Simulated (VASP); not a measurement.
# BP in VASP: notebook

The runs below take BP through single point, with LDA.

Everything below comes from runs of VASP 6.6.1. Logs are shortened: lines on timing, memory, paths and dates and some standing lists are left out, and cuts for length are marked.

## 1. The cell of the first run

The cell holds a slab with vacuum, 2 atoms: a = 3.247 Å, b = 3.247 Å, c = 28.000 Å, α = 90.00°, β = 90.00°, γ = 120.00°.

## 2. Single point, LDA

The input, INCAR:

```
PREC     = Accurate       # precision mode
ENCUT    = 420            # plane-wave cutoff, eV
EDIFF    = 1E-6           # SCF threshold, eV
ISMEAR   = 0              # smearing method
SIGMA    = 0.02           # smearing width, eV
LREAL    = F              # projectors in reciprocal space
LASPH    = T              # aspherical terms in the spheres
NELM     = 120            # most SCF steps
ALGO     = Normal         # electronic algorithm
ISIF     = 2              # what is computed and relaxed
LWAVE    = F              # write WAVECAR
LCHARG   = T              # write CHGCAR
LDIPOL   = T            
IDIPOL   = 3            
DIPOL    = 0.5 0.5 0.500
LELF     = T              # ELF
LVHAR    = T            
LVACPOTAV= T            
NBANDS   = 11             # bands
GGA_COMPAT= F            
NELMDL   = -8
```

The input, KPOINTS:

```
regular mesh
0
Gamma
  12 12 1
```

The input, POSCAR:

```
BP
1.0
    3.2470000000      0.0000000000      0.0000000000
   -1.6235000000      2.8119844861      0.0000000000
    0.0000000000      0.0000000000     28.0000000000
B P
1 1
Direct
    0.3333333333      0.6666666667      0.5178571429
    0.6666666667      0.3333333333      0.4821428571
```

Potentials or basis: VASP PAW LDA potentials, release 64 (B, P).

Command:

```bash
> cat potpaw_LDA.64/B/POTCAR potpaw_LDA.64/P/POTCAR > POTCAR
> mpirun -np 1 vasp_std > vasp.out
```

OUTCAR:

```text
PREC = Accurate
   ENCUT = 420
   EDIFF = 1E-6
   ISMEAR = 0
   LREAL = F
   LASPH = T
   NELM = 120
   ISIF = 2
   NELMDL = -8

 ion  position               nearest neighbor table
   1  0.333  0.667  0.518-   2 2.12   2 2.12   2 2.12
   2  0.667  0.333  0.482-   1 2.12   1 2.12   1 2.12

  LATTYP: Found a hexagonal cell.
 ALAT       =     3.2470000000
 C/A-ratio  =     8.6233446258

  Lattice vectors:

 A1 = (   3.2470000000,   0.0000000000,   0.0000000000)
 A2 = (  -1.6235000000,   2.8119844861,   0.0000000000)
 A3 = (   0.0000000000,   0.0000000000,  28.0000000000)

Analysis of symmetry for initial positions (statically):
=====================================================================
 Subroutine PRICEL returns:
 Original cell was already a primitive cell.

 Routine SETGRP: Setting up the symmetry group for a
 hexagonal supercell.

 Subroutine GETGRP returns: Found  6 space group operations
 (whereof  6 operations were pure point group operations)
 out of a pool of 24 trial point group operations.

The static configuration has the point symmetry C_3v.

Analysis of symmetry for dynamics (positions and initial velocities):
=====================================================================
 Subroutine PRICEL returns:
 Original cell was already a primitive cell.

 Routine SETGRP: Setting up the symmetry group for a
 hexagonal supercell.

 Subroutine GETGRP returns: Found  6 space group operations
 (whereof  6 operations were pure point group operations)
 out of a pool of 24 trial point group operations.

The dynamic configuration has the point symmetry C_3v.

 Subroutine INISYM returns: Found  6 space group operations
 (whereof  6 operations are pure point group operations),
 and found     1 'primitive' translations

----------------------------------------------------------------------------------------

                                     Primitive cell

  volume of cell :     255.6544

  direct lattice vectors                    reciprocal lattice vectors
     3.247000000  0.000000000  0.000000000     0.307976594  0.177810369  0.000000000
    -1.623500000  2.811984486  0.000000000     0.000000000  0.355620739  0.000000000
     0.000000000  0.000000000 28.000000000     0.000000000  0.000000000  0.035714286

  length of vectors
     3.247000000  3.247000000 28.000000000     0.355620739  0.355620739  0.035714286

[... 84 lines left out ...]
   PSTRESS=    0.0 pullay stress
   NELECT =       8.0000    total number of electrons
   NUPDOWN=      -1.0000    fix difference up-down
   EMIN   =  10.00;   EMAX   =-10.00  energy-range for DOS
   EFERMI =   0.00;   METHOD = LEGACY
   ISMEAR =     0;   SIGMA  =   0.02  broadening in eV -4-tet -1-fermi 0-gaus
   EFERMI_NEDOS =   21; number of points for ismear=-14 and -15
   IALGO  =     38    algorithm
   IMIX   =      4    mixing-type and parameters
     AMIX     =   0.40;   BMIX     =  1.00
     AMIX_MAG =   1.60;   BMIX_MAG =  1.00
  volume/ion in A,a.u.               =     127.83       862.62
  Fermi-wavevector in a.u.,A,eV,Ry     =   0.515886  0.974883  3.621032  0.266138
  Thomas-Fermi vector in A             =   1.531549
   LORBIT       =      0    0 simple, 1 ext, 2 COOP (PROOUT), +10 PAW based schemes
   GGA     = CA    functional components
   LHFCALC =     F    Hartree Fock is set to
   AEXX    =    0.0000 exact exchange contribution
   IVDW    =     0    specifies the selected vdW correction
   LEPSILON=     F    determine dielectric tensor
   LRPA    =     F    only Hartree local field effects (RPA)
 non-spin polarized calculation
 Gauss-broadening in eV      SIGMA  =   0.02
  energy-cutoff  :      420.00
  volume of cell :      255.65
 maximum number of plane-waves:      5109
 NGX is ok and might be reduce to    24
   NGX = 11   NGY = 11   NGZ = 93

 dipolmoment           0.000000      0.000000      0.006015 electrons x Angstroem

 number of electron       7.9999999 magnetization

 dipolmoment           0.000000      0.000000     -0.015754 electrons x Angstroem

 Free energy of the ion-electron system (eV)
  ---------------------------------------------------
  ext. energy  EPLUGINS =         0.00000000
  ---------------------------------------------------
  free energy    TOTEN  =       -10.84996083 eV

  energy without entropy =      -10.84939965  energy(sigma->0) =      -10.84968024

 E-fermi :  -3.4262     XC(G=0):  -1.6945

 val. band max:       -3.4277603826   @ k =   0.4167   0.1667   0.0000
 cond. band min:      -3.3823592935   @ k =   0.4167   0.0833   0.0000
 fundamental gap:      0.0454010891
 Fermi energy:        -3.4262066137

 k-point     1 :       0.0000    0.0000    0.0000
  band No.  band energies     occupation
      1     -15.9299      2.00000
      2      -8.2477      2.00000
      3      -3.0119      0.00000
      4      -2.8417      0.00000
      5      -2.8417      0.00000
      6       0.7917      0.00000
      7       1.0323      0.00000
      8       1.3313      0.00000
      9       1.4150      0.00000
     10       1.4150      0.00000
     11       1.5552      0.00000
[... 239 lines left out ...]
 k-point    19 :       0.3333    0.3333    0.0000
  band No.  band energies     occupation
      1     -12.4815      2.00000
      2     -10.0335      2.00000
      3      -7.8857      2.00000
      4      -4.7574      2.00000
      5      -3.4417      1.72595
      6      -0.0884      0.00000
      7       3.0121      0.00000
      8       3.8273      0.00000
      9       5.5437      0.00000
     10       6.3128      0.00000
     11       6.5285      0.00000

------------------------ aborting loop because EDIFF is reached ----------------------------------------

  FORCE on cell =-STRESS in cart. coord.  units (eV):
  Direction    XX          YY          ZZ          XY          YZ          ZX
  --------------------------------------------------------------------------------------
  -------------------------------------------------------------------------------------
  Total       -2.9572765     -2.9572765     -5.4817671      0.0000000     -0.0000000      0.0000000
  in kB      -18.5331513    -18.5331513    -34.3540485      0.0000000     -0.0000000      0.0000000
  external PRESSURE =     -23.8067837 kB  Pullay stress =       0.0000000 kB

 VOLUME and BASIS-vectors are now :
 -----------------------------------------------------------------------------
  energy-cutoff  :      420.00
  volume of cell :      255.65
      direct lattice vectors                 reciprocal lattice vectors
     3.247000000  0.000000000  0.000000000     0.307976594  0.177810369  0.000000000
    -1.623500000  2.811984486  0.000000000     0.000000000  0.355620739  0.000000000
     0.000000000  0.000000000 28.000000000     0.000000000  0.000000000  0.035714286

 POSITION                                       TOTAL-FORCE (eV/Angst)
 -----------------------------------------------------------------------------------
     -0.00000      1.87466     14.50000         0.000000     -0.000000     -5.478070
      1.62350      0.93733     13.50000        -0.000000      0.000000      5.478070
 -----------------------------------------------------------------------------------
    total drift:                                0.000000      0.000000      0.000147

  FREE ENERGIE OF THE ION-ELECTRON SYSTEM (eV)
  ---------------------------------------------------
  free  energy   TOTEN  =       -10.8499608345 eV

  energy  without entropy=      -10.8493996508  energy(sigma->0) =      -10.84968024

 vacuum level on the upper side and lower side of the slab         0.943         1.256
```

OSZICAR:

```text
N       E                     dE             d eps       ncg     rms          rms(c)
DAV:   1     0.425015597660E+02    0.42502E+02   -0.21324E+03   418   0.391E+02
DAV:   2    -0.739146493170E+01   -0.49893E+02   -0.44442E+02   657   0.739E+01
DAV:   3    -0.113915360044E+02   -0.40001E+01   -0.39907E+01   595   0.299E+01
[... 17 lines left out ...]
DAV:  21    -0.108499432302E+02   -0.25660E-04   -0.13111E-06   582   0.381E-03    0.153E-03
DAV:  22    -0.108499519050E+02   -0.86748E-05   -0.22190E-07   633   0.167E-03    0.644E-04
DAV:  23    -0.108499581623E+02   -0.62572E-05   -0.12353E-07   569   0.113E-03    0.383E-04
DAV:  24    -0.108499599856E+02   -0.18233E-05   -0.21817E-08   583   0.576E-04    0.302E-04
DAV:  25    -0.108499608345E+02   -0.84889E-06   -0.66824E-09   532   0.316E-04
   1 F= -.10849961E+02 E0= -.10849680E+02  d E =-.561184E-03
```

It took 52 s on 1 thread of Intel Xeon (Emerald Rapids), shared host; peak memory 0.25 GiB.

What came out:

| Item | Value |
| --- | --- |
| Free energy | -10.8500 eV |
| Largest force | 5.478 eV/Å |
| Band gap on the k mesh | zero (bands 4 and 5 overlap by 0.69 eV) |

Forces on the atoms (eV/Å):
```
B    0.000  0.000 -5.478
P    0.000  0.000  5.478
```

Levels at points of the mesh, in eV from the Fermi level:
| k point | band 2 | band 3 | band 4 | band 5 | band 6 | band 7 |
| --- | --- | --- | --- | --- | --- | --- |
| (0.00, 0.00, 0.00) | -4.82 | 0.41 | 0.58 | 0.58 | 4.22 | 4.46 |
| (0.50, 0.00, 0.00) | -6.93 | -2.07 | -1.49 | -0.10 | 3.37 | 4.81 |

## 3. Single point, LDA

This run uses another cell than the first one.

The input, INCAR:

```
PREC     = Accurate       # precision mode
ENCUT    = 420            # plane-wave cutoff, eV
EDIFF    = 1E-6           # SCF threshold, eV
ISMEAR   = 0              # smearing method
SIGMA    = 0.02           # smearing width, eV
LREAL    = False          # projectors in reciprocal space
LASPH    = True           # aspherical terms in the spheres
NELM     = 120            # most SCF steps
ALGO     = Normal         # electronic algorithm
ISIF     = 2              # what is computed and relaxed
LWAVE    = False          # write WAVECAR
LCHARG   = False          # write CHGCAR
LDIPOL   = True         
IDIPOL   = 3            
DIPOL    = 0.5 0.5 0.500
NBANDS   = 11             # bands
GGA_COMPAT= False        
NELMDL   = -8
```

KPOINTS is that of step 2.

The input, POSCAR:

```
BP
1.0
    3.3090000000      0.0000000000      0.0000000000
   -1.6545000000      2.8656780611      0.0000000000
    0.0000000000      0.0000000000     28.0000000000
B P
1 1
Direct
    0.3333333333      0.6666666667      0.5025535714
    0.6666666667      0.3333333333      0.4974464286
```

Potentials or basis: VASP PAW LDA potentials, release 64 (B, P).

Command:

```bash
> cat potpaw_LDA.64/B/POTCAR potpaw_LDA.64/P/POTCAR > POTCAR
> mpirun -np 1 vasp_std > vasp.out
```

It took 47 s on 1 thread of Intel Xeon 8481C, shared host; peak memory 0.26 GiB.

Results (log left out):

```yaml
Free_energy: -13.1555 eV
Largest_force: 0.503 eV/Å
Band_gap_on_the_k_mesh: 0.96 eV
```

Forces in eV/Å, atoms in the order of the input:
```
B    0.000  0.000 -0.503
P    0.000  0.000  0.503
```

Levels at points of the mesh, in eV from the valence-band top:
```csv
k point,band 1,band 2,band 3,band 4,band 5,band 6,band 7,band 8,band 9
"(0.00, 0.00, 0.00)",-13.08,-3.76,-1.59,-1.59,3.85,4.45,4.45,4.68,5.24
"(0.50, 0.00, 0.00)",-10.56,-7.87,-3.42,-0.92,1.47,2.60,7.76,8.55,9.21
```

## 4. Single point, LDA

This run uses another cell than the first one.

The input, INCAR:

```
ALGO = Normal
DIPOL = 0.5 0.5 0.500
EDIFF = 1E-6
ENCUT = 420
GGA = CA
GGA_COMPAT = False
IDIPOL = 3
ISIF = 2
ISMEAR = 0
LASPH = True
LCHARG = False
LDIPOL = True
LREAL = False
LWAVE = False
NBANDS = 11
NELM = 120
NELMDL = -8
PREC = Accurate
SIGMA = 0.02
```

The input, KPOINTS:

```
k-points
0
Gamma
  12 12 1
```

The input, POSCAR:

```
BP
1.0
    3.0630000000      0.0000000000      0.0000000000
   -1.5315000000      2.6526358118      0.0000000000
    0.0000000000      0.0000000000     28.0000000000
B P
1 1
Direct
    0.3333333333      0.6666666667      0.5153035714
    0.6666666667      0.3333333333      0.4846964286
```

Command:

```bash
> cat potpaw_LDA.64/B/POTCAR potpaw_LDA.64/P/POTCAR > POTCAR
> mpirun -np 1 vasp_std > vasp.out
```

Run time: 72 s. Hardware: 1 thread of AMD EPYC (Zen 3), shared host; peak memory 0.19 GiB.

Results (log left out):

- Free energy: -11.7270 eV
- Largest force: 4.314 eV/Å
- Band gap on the k mesh: zero (bands 4 and 5 overlap by 0.45 eV)

Forces in eV/Å, atoms in the order of the input:
```
B    0.000  0.000 -4.314
P    0.000  0.000  4.314
```

Levels at points of the mesh, in eV from the Fermi level:
| k point | band 2 | band 3 | band 4 | band 5 | band 6 | band 7 |
| --- | --- | --- | --- | --- | --- | --- |
| (0.00, 0.00, 0.00) | -5.46 | 0.29 | 0.29 | 0.30 | 3.89 | 4.16 |
| (0.50, 0.00, 0.00) | -8.12 | -2.22 | -2.15 | -0.16 | 3.41 | 5.31 |

## 5. Single point, LDA

The input, INCAR:

```
  PREC = Accurate
  ENCUT = 420
  EDIFF = 1E-6
  ISMEAR = 0
  SIGMA = 0.02
  LREAL = False
  LASPH = True
  NELM = 120
  ALGO = Normal
  ISIF = 2
  LWAVE = False
  LCHARG = True
  LDIPOL = True
  IDIPOL = 3
  DIPOL = 0.5 0.5 0.500
  GGA = CA
  LELF = True
  LVHAR = True
  LVACPOTAV = True
  NBANDS = 11
  GGA_COMPAT = False
  NELMDL = -8
```

The input, KPOINTS:

```
regular mesh
0
Gamma
  12 12 1
```

The input, POSCAR:

```
BP
1.0
    3.2470000000      0.0000000000      0.0000000000
   -1.6235000000      2.8119844861      0.0000000000
    0.0000000000      0.0000000000     28.0000000000
B P
1 1
Direct
    0.3333333333      0.6666666667      0.5153035714
    0.6666666667      0.3333333333      0.4846964286
```

Command:

```bash
> cat potpaw_LDA.64/B/POTCAR potpaw_LDA.64/P/POTCAR > POTCAR
> mpirun -np 1 vasp_std > vasp.out
```

Wall time 1.7 min (1 thread of Intel Xeon 8481C, shared host); peak memory 0.25 GiB.

Results (log left out):

```yaml
Free_energy: -11.5846 eV
Largest_force: 4.922 eV/Å
Band_gap_on_the_k_mesh: 0.03 eV (least direct gap 0.80 eV)
```

Forces on the atoms (eV/Å):
```
B    0.000  0.000 -4.922
P    0.000  0.000  4.922
```

Levels at points of the mesh, in eV from the valence-band top:
```csv
k point,band 1,band 2,band 3,band 4,band 5,band 6,band 7,band 8
"(0.00, 0.00, 0.00)",-12.85,-4.76,0.00,0.00,0.80,4.14,4.40,4.69
"(0.50, 0.00, 0.00)",-10.04,-7.35,-2.06,-2.02,0.03,3.15,5.29,6.95
```

Caveat: semilocal functionals underestimate gaps, and a narrow one can read as zero.

## 6. Summary

| cell | gap on the mesh (eV) | largest force (eV/Å) |
| --- | --- | --- |
| a = 3.247, b = 3.247, c = 28.000 Å, angles 90.0, 90.0, 120.0°, 2 atoms, atomic positions A | none | 5.48 |
| a = 3.309, b = 3.309, c = 28.000 Å, angles 90.0, 90.0, 120.0°, 2 atoms, atomic positions B | 0.96 | 0.50 |
| a = 3.063, b = 3.063, c = 28.000 Å, angles 90.0, 90.0, 120.0°, 2 atoms, atomic positions C | none | 4.31 |
| a = 3.247, b = 3.247, c = 28.000 Å, angles 90.0, 90.0, 120.0°, 2 atoms, atomic positions C | 0.03 | 4.92 |

Alike in all rows: task single point; level LDA; potentials or basis VASP PAW LDA potentials, release 64 (B, P); no spin polarisation; k mesh 12 × 12 × 1; cutoff (eV) 420; smearing gaussian 0.02 eV.

Caveats: semilocal functionals underestimate gaps, and a narrow one can read as zero (at least some runs).

Absolute energies hang on the potentials; compare differences alone.

The gap in the log of VASP goes by the Fermi energy; the results here count the filled bands.